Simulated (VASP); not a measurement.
Runs of VASP 6.6.1 on Rh2O (antifluorite type). The structure is that of space group Fm-3m (No. 225), or close to it. The cells are those of the table. 

```csv
cell,k mesh,gap on the mesh (eV),pressure (GPa)
"a = 3.724 Å, angles 60.0°, 3 atoms",18 × 18 × 18,none,(a)
"a = 3.751 Å, angles 60.0°, 3 atoms",12 × 12 × 12,none,8.5
"a = 3.877 Å, angles 60.0°, 3 atoms",12 × 12 × 12,none,(b)
"a = 3.776 Å, angles 60.0°, 3 atoms",12 × 12 × 12,none,4.0
"a = 3.827 Å, angles 60.0°, 3 atoms",12 × 12 × 12,none,-3.4
```

Alike in all rows: task single point; level PBE; potentials or basis VASP PAW PBE potentials, release 64 (Rh_pv, O); no spin polarisation; cutoff (eV) 520; smearing fermi-dirac 0.0612256 eV.

Question: Estimate the missing entries.

Answer: (a) 13.5; (b) -9.2.

Caveats: the cell stands under pressure (at least some runs); the cell stands under tension (at least some runs).

A k mesh can miss the band edges, and the runs leave out spin-orbit coupling on Rh.

A gap of «none» marks levels without a gap at the run's occupations.

Cost: 5 timed runs behind this (PBE single point; inputs of 3 atoms) took 58 s to 3.1 min of wall time each (median 76 s), on one MPI rank of AMD EPYC 9755. Launch command: `mpirun -np 1 vasp_std > vasp.out`. The hosts were shared with other jobs, which can slow a run.
